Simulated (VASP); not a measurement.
A run of VASP 6.6.1 is set up as follows.

Contents of POSCAR:

```
GaSb
1.0
    0.0817567680      3.1476355680      3.1476355680
    3.1476355680      0.0817567680      3.1476355680
    3.1476355680      3.1476355680      0.0817567680
Ga Sb
1 1
Direct
    0.0014451482      0.0014451482      0.0014451482
    0.2485548518      0.2485548518      0.2485548518
```

INCAR.step1

```
PREC = Accurate
ENCUT = 520
ISMEAR = -1
SIGMA = 0.02
LREAL = F
LASPH = T
NELM = 80
NBANDS = 16
GGA = PE
ALGO = Normal
EDIFF = 1E-4
LWAVE = T
LCHARG = F
```

The input INCAR.step2:

```
PREC = Accurate
ENCUT = 520
EDIFF = 1E-7
ISMEAR = -1
SIGMA = 0.02
LREAL = F
LASPH = T
NELM = 80
ALGO = Normal
ISIF = 2
LWAVE = F
LCHARG = T
METAGGA = R2SCAN
LMIXTAU = T
LELF = T
LVHAR = T
NBANDS = 16
ISTART = 1
```

File KPOINTS:

```
regular mesh
0
Gamma
  8 8 8
```

Potentials or basis: VASP PAW PBE potentials, release 64 (Ga_d, Sb).

Command:

```console
$ cat potpaw_PBE.64/Ga_d/POTCAR potpaw_PBE.64/Sb/POTCAR > POTCAR
$ cp INCAR.step1 INCAR
$ mpirun -np 1 vasp_std > vasp.out
$ cp INCAR.step2 INCAR
$ mpirun -np 1 vasp_std > vasp.out
```

Estimate the pressure.

-1.7 GPa.

Stress tensor (GPa, compression positive):
```
-1.75 -1.08 -1.08
-1.08 -1.75 -1.08
-1.08 -1.08 -1.75
```

Caveat: the cell differs from its parent crystal (strain along [111] +4.0%); the PAW data sets were made with another functional, which shifts forces and pressure a little.

Timing: the r2SCAN single point behind this (2 atoms in its input) took 5.2 min (wall time) on one MPI rank of AMD EPYC 7R43 (Zen 3). The host was shared with other jobs, which can slow a run.
